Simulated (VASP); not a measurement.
**GaPH2: single point with PBE+D3(BJ)**

The system is GaPH2, a slab with vacuum.

```
Ga P H
1.0
     3.64500    0.00000    0.00000
    -1.82250    3.15666    0.00000
     0.00000    0.00000   32.00000
Ga P H
1 1 2
Direct
  0.33333 0.66667 0.51234
  0.66667 0.33333 0.48789
  0.33333 0.66667 0.56099
  0.66667 0.33333 0.44346
```

```
Program                : VASP 6.6.1
Task                   : single point
Functional             : PBE
Dispersion             : D3(BJ)
Potentials or basis    : VASP PAW PBE potentials, release 64 (Ga_d, P, H)
Cutoff                 : 400 eV
k mesh                 : 9 × 9 × 1
Occupations            : gaussian, width 0.02 eV
Spin                   : no spin polarisation
Dipole correction      : yes
Further INCAR settings : ALGO = Normal; EDIFF = 1e-06; NBANDS = 18; NELMDL = -8
```

```json
{
  "Largest force": "0.948 eV/Å",
  "Band gap on the k mesh": "3.05 eV (least direct gap 3.11 eV)",
  "Dispersion energy per atom": "-0.103 eV"
}
```

Forces on the atoms (eV/Å):
```
Ga   0.000  0.000  0.948
P    0.000  0.000 -0.924
H    0.000  0.000 -0.052
H    0.000  0.000  0.028
```

Levels at points of the mesh, in eV from the valence-band top:
```tsv
k point	band 8	band 9	band 10	band 11	band 12	band 13
(0.00, 0.00, 0.00)	-2.40	0.00	0.00	3.11	3.25	4.24
```

Wall time 56 s on 1 thread of Intel(R) Xeon(R) 6975P-C (Granite Rapids), with other jobs on the host, peak memory 0.37 GiB.
